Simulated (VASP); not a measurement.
A run of VASP 6.6.1 is set up as follows.

POSCAR

```
NiO
1.0
    4.2480618600      2.1240309300      2.1240309300
    2.1240309300      4.2480618600      2.1240309300
    2.1240309300      2.1240309300      4.2480618600
Ni O
2 2
Direct
    0.0000000000      0.0000000000      0.0000000000
    0.5000000000      0.5000000000      0.5000000000
    0.2500000000      0.2500000000      0.2500000000
    0.7500000000      0.7500000000      0.7500000000
```

Contents of INCAR.step1:

```
SYSTEM = NiO
ALGO = Normal ; EDIFF = 1E-5
ENCUT = 660 ; GGA = PE
GGA_COMPAT = .FALSE. ; ISMEAR = -4
ISPIN = 2 ; LASPH = .TRUE.
LCHARG = .FALSE. ; LMAXMIX = 4
LREAL = .FALSE. ; LWAVE = .TRUE.
MAGMOM = 1.6 -1.6 0 0 ; NBANDS = 28
NELM = 200 ; PREC = Accurate
SIGMA = 0.1
```

File INCAR.step2:

```
SYSTEM = NiO
ALGO = Normal ; EDIFF = 1E-6
ENCUT = 660 ; GGA_COMPAT = .FALSE.
ISIF = 2 ; ISMEAR = -4
ISPIN = 2 ; ISTART = 1
LASPH = .TRUE. ; LCHARG = .FALSE.
LMAXMIX = 4 ; LMIXTAU = .TRUE.
LORBIT = 11 ; LREAL = .FALSE.
LWAVE = .FALSE. ; MAGMOM = 1.6 -1.6 0 0
METAGGA = R2SCAN ; NBANDS = 28
NELM = 200 ; PREC = Accurate
SIGMA = 0.1
```

KPOINTS

```
k-points
0
G
  7 7 7
  0 0 0
```

Potentials or basis: VASP PAW PBE potentials, release 64 (Ni, O).

Launch:

```console
$ cat potpaw_PBE.64/Ni/POTCAR potpaw_PBE.64/O/POTCAR > POTCAR
$ cp INCAR.step1 INCAR
$ mpirun -np 1 vasp_std > vasp.out
$ cp INCAR.step2 INCAR
$ mpirun -np 1 vasp_std > vasp.out
```

(1) Predict the band gap on the k mesh.

(2) Estimate the pressure.

Results:

(1) 2.39 eV.

(2) -11.9 GPa.

Caveat: the cell stands under tension; the PAW data sets were made with another functional, which shifts forces and pressure a little; an odd mesh through Γ misses points on the zone boundary, where band edges can lie.

Time and hardware: the r2SCAN single point behind this (4 atoms in its input) took 42 min of wall time on one MPI rank of virtual AMD Turin. The host was shared, so the time is rough.
